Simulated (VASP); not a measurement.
Input of a VASP 6.6.1 run:

The input INCAR:

```
ALGO = Normal
EDIFF = 1E-6
ENCUT = 520
GGA = PE
ISIF = 2
ISMEAR = 0
LASPH = True
LCHARG = True
LELF = True
LREAL = False
LVHAR = True
LWAVE = False
NBANDS = 36
NELM = 100
PREC = Accurate
SIGMA = 0.01
```

Contents of KPOINTS:

```
k-points
0
Gamma
  12 12 4
```

File POSCAR:

```
InAs
1.0
    4.3615159431      0.0000000000      0.0000000000
   -2.1807579716      3.7771836057      0.0000000000
    0.0000000000      0.0000000000      9.6690870611
In As
3 3
Direct
    0.0000000000      0.5000000000      0.1666666667
    0.5000000000      0.5000000000      0.8333333333
    0.5000000000      0.0000000000      0.5000000000
    0.5000000000      0.5000000000      0.3333333333
    0.5000000000      0.0000000000      0.0000000000
    0.0000000000      0.5000000000      0.6666666667
```

Potentials or basis: VASP PAW PBE potentials, release 64 (In_d, As).

The run is started by

```sh
$ cat potpaw_PBE.64/In_d/POTCAR potpaw_PBE.64/As/POTCAR > POTCAR
$ mpirun -np 1 vasp_std > vasp.out
```

Task: What does it give for the band gap on the k mesh?

Result: 0.06 eV.

Task: Estimate the pressure.

Result: 0.1 GPa.

Caveat: semilocal functionals underestimate gaps, and a narrow one can read as zero; spin-orbit coupling is left out, which moves the levels of the heavy elements. A k mesh can miss the band edges.

Time and hardware: the PBE single point behind this (6 atoms in its input) took 3.5 min of wall time on one MPI rank of Intel Xeon Platinum 8488C (Sapphire Rapids). The host was shared with other jobs.
